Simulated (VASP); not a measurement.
Here is a VASP 6.6.1 calculation.

Contents of INCAR:

```
SYSTEM = Be2C
ALGO     = Normal         ! electronic algorithm
EDIFF    = 1E-6           ! SCF threshold, eV
ENCUT    = 600            ! plane-wave cutoff, eV
GGA      = RP             ! functional
GGA_COMPAT= .False.      
ISIF     = 2              ! what is computed and relaxed
ISMEAR   = 0              ! smearing method
LASPH    = .True.         ! aspherical terms in the spheres
LCHARG   = .False.        ! write CHGCAR
LREAL    = .False.        ! projectors in reciprocal space
LWAVE    = .False.        ! write WAVECAR
NBANDS   = 11             ! bands
NELM     = 120            ! most SCF steps
PREC     = Accurate       ! precision mode
SIGMA    = 0.05           ! smearing width, eV
```

File KPOINTS:

```
k-points
0
Gamma
  11 11 11
  0 0 0
```

Contents of POSCAR:

```
Be2C
1.0
    3.0617723600      0.0000000000      0.0000000000
    1.5308861800      2.6515726444      0.0000000000
    1.5308861800      0.8838575481      2.4999266635
C Be
1 2
Direct
    0.0000000000      0.0000000000      0.0000000000
    0.7500000000      0.7500000000      0.7500000000
    0.2500000000      0.2500000000      0.2500000000
```

Potentials or basis: VASP PAW PBE potentials, release 64 (C, Be).

Launch:

```sh
$ cat potpaw_PBE.64/C/POTCAR potpaw_PBE.64/Be/POTCAR > POTCAR
$ mpirun -np 1 vasp_std > vasp.out
```

Problem. Predict the pressure.

Solution. 4.1 GPa.

Problem. Estimate the band gap on the k mesh.

Solution. 1.24 eV (least direct gap 4.19 eV).

Caveat: the cell stands under pressure; the PAW data sets were made with another functional, which shifts forces and pressure a little; an odd mesh through Γ misses points on the zone boundary, where band edges can lie.

Timing: the RPBE single point behind this (3 atoms in its input) needed 9.4 s of wall time on one MPI rank of AMD EPYC 7R13 (Zen 3). The host was shared, so the time is rough.
